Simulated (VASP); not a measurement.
**Na2BrF: G0W0 quasiparticle levels with r2SCAN**

Crystal: Na2BrF.

```
F Na Br
1.0
     3.88869    0.00000    0.00000
     0.00000    3.88869    0.00000
     0.00000    0.00000    5.43057
F Na Br
1 2 1
Direct
  0.00000 0.00000 0.00000
  0.00000 0.00000 0.50000
  0.50000 0.50000 0.00000
  0.50000 0.50000 0.50000
```

```
Program                         : VASP 6.6.1
Task                            : G0W0 quasiparticle levels
Functional                      : r2SCAN
Potentials or basis             : VASP PAW PBE potentials, release 64 (F_GW, Na_sv_GW, Br_GW)
Cutoff                          : 500 eV
k mesh                          : 4 × 4 × 2
Occupations                     : gaussian, width 0.01 eV
Spin                            : no spin polarisation
Dipole correction               : no
GW scheme                       : G0W0
GW iterations                   : 1
Cutoff of the response function : 150
Frequency points                : 96
Empty bands                     : 109
Further INCAR settings          : ALGO = EVGW0; EDIFF = 1e-08; NBANDS = 125
```

```yaml
Quasiparticle_gap: 7.89 eV
Least_direct_quasiparticle_gap: 7.89 eV
Band_gap_of_the_starting_levels_on_the_mesh: 5.21 eV
Least_direct_gap_of_the_starting_levels_on_the_mesh: 5.21 eV
```

It took 28 min on 1 thread of Intel Xeon 8259CL (shared host), peak memory 1.3 GiB.

Caveat: the k points lie up to 0.58 Å⁻¹ apart; bands, screening cutoff and mesh are small and nothing is extrapolated, so the quasiparticle values aren't converged.
